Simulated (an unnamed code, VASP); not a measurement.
**One calculation of TiNiC4N4, two programs**

```xyz
10
Lattice="5.9249 0.0000 0.0000 0.0000 5.9249 0.0000 0.0000 0.0000 5.9249" Properties=species:S:1:pos:R:3 pbc="T T T"
Ti    0.0000    0.0000    0.0000
Ni    2.9624    2.9624    2.9624
C     1.1992    1.1992    1.1992
C     1.1992    4.7257    4.7257
C     4.7257    1.1992    4.7257
C     4.7257    4.7257    1.1992
N     1.8783    1.8783    1.8783
N     1.8783    4.0466    4.0466
N     4.0466    1.8783    4.0466
N     4.0466    4.0466    1.8783
```

Alike in both runs: functional PBE; k mesh 6 × 6 × 6; occupations gaussian, width 0.1 eV; collinear spin.

The unnamed code relaxed the structure, and its values are those at the end. VASP's run is a single point on that final structure, the one shown.

```csv
,VASP,unnamed code
version,VASP 6.6.1,unnamed code
potentials or method,"VASP PAW PBE potentials, release 64 (Ti_sv, Ni, C, N)","scalar-relativistic, plane waves, PAW"
plane-wave cutoff (eV),600,420
valence electrons in the cell,58,66
```

|  | VASP | unnamed code | unnamed code less VASP |
| --- | --- | --- | --- |
| pressure (GPa) | -0.4 | 0.0 | +0.37 |
| rms of the force components (eV/Å) | 0.351 | 0.003 | -0.3486 |
| net moment per atom (μB) | 0.00 | 0.00 | 0.000 |
| size of the moment on the site where the two differ most (μB) | 0.00 | 0.85 | +0.846 |

Site moments also hang on the region over which each program counts them. VASP's potentials hold 58 valence electrons a cell and the unnamed code's 66, so a difference there can come from the potentials and not from the codes.

Noted on VASP's run: the standard files for N, O and F lose accuracy on very short bonds.

Time and hardware:

- unnamed code: 173 s of wall time on 1 thread of an Intel Xeon Platinum 8259CL (Skylake/Cascade Lake), started by `dft run input.yaml --threads 1 --pin off --max-ram 2560MiB --backend cpu --events-out ev --progress --plain --runs-dir out`.

Each run was timed once on a host shared with other jobs, which can slow it. The unnamed code's time covers its whole relaxation, of 4 steps. The unnamed code was a development build. These times show the scale of the cost.
